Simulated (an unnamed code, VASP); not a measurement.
## LiTlSe2 in VASP and in the unnamed code

The input INCAR:

```
SYSTEM = LiTlSe2
  PREC = Accurate
  ENCUT = 520
  EDIFF = 1E-7
  ISMEAR = -1
  SIGMA = 0.02
  LREAL = .FALSE.
  LASPH = .TRUE.
  NELM = 100
  ALGO = Normal
  ISIF = 2
  LWAVE = .FALSE.
  LCHARG = .TRUE.
  GGA = PE
  LELF = .TRUE.
  LVHAR = .TRUE.
  NBANDS = 22
```

KPOINTS

```
Automatic mesh
0
G
  8 8 8
  0 0 0
```

File POSCAR:

```
LiTlSe2
1.0
    2.1308925953      1.2302714135      6.6953181597
   -2.1308925953      1.2302714135      6.6953181597
    0.0000000000     -2.4605428270      6.6953181597
Li Tl Se
1 1 2
Direct
    1.0123720072      0.0123720072      0.0123720072
    0.4900747424      0.4900747424      0.4900747424
    0.3638114128      0.3638114128      0.3638114128
    0.8837418376      0.8837418376      0.8837418376
```

Input for the unnamed code:

```yaml
crystal:
  lattice:
    - [2.1308925953, 1.2302714135, 6.6953181597]
    - [-2.1308925953, 1.2302714135, 6.6953181597]
    - [0.0, -2.460542827, 6.6953181597]
  atoms:
    - { symbol: Li, position: [1.0123720072, 0.0123720072, 0.0123720072] }
    - { symbol: Tl, position: [0.4900747424, 0.4900747424, 0.4900747424] }
    - { symbol: Se, position: [0.3638114128, 0.3638114128, 0.3638114128] }
    - { symbol: Se, position: [0.8837418376, 0.8837418376, 0.8837418376] }
kpoints:
  mp_grid: { grid: [8, 8, 8] }
  band_path:
    path:
      - [0.0, 0.0, 0.0]
      - [-0.5, -0.5, -0.5]
      - [-0.5, -0.1875804271, -0.8124195729]
      - [-0.1875804271, 0.1875804271, -0.5]
      - [0.0, 0.0, -0.5]
      - [0.0, 0.3437902135, -0.3437902135]
      - [-0.3437902135, 0.0, -0.6562097865]
      - [-0.5, 0.0, -0.5]
      - [-0.05, -0.05, -0.05]
    npoints: 1
hamiltonian:
  xc: pbe
scf:
  occupations: { method: fermi_dirac, width: 0.02 }
  n_extra_bands: 5
output:
  forces: true
  stress: true
  eigenvalues: true
```

Change from the starting cell: uniaxial_z strain -3.6%.

Alike in both runs: task single point; functional PBE; k mesh 8 × 8 × 8; occupations fermi-dirac, width 0.02 eV; no spin polarisation.

|  | VASP | unnamed code |
| --- | --- | --- |
| version | VASP 6.6.1 | unnamed code |
| potentials or method | VASP PAW PBE potentials, release 64 (Li_sv, Tl_d, Se) | plane waves, PAW |
| plane-wave cutoff (eV) | 520 | 420 |
| valence electrons in the cell | 28 | 48 |

|  | VASP | unnamed code | unnamed code less VASP |
| --- | --- | --- | --- |
| rms of the force components (eV/Å) | 0.096 | 0.093 | -0.0028 |

Atom by atom the forces differ by 0.004 eV/Å (rms over components). VASP's potentials hold 28 valence electrons a cell and the unnamed code's 48, so a difference there can come from the potentials and not from the codes.

Neither program's run includes spin-orbit coupling. Noted on VASP's run: the cutoff is short for stress, so the pressure is rough.
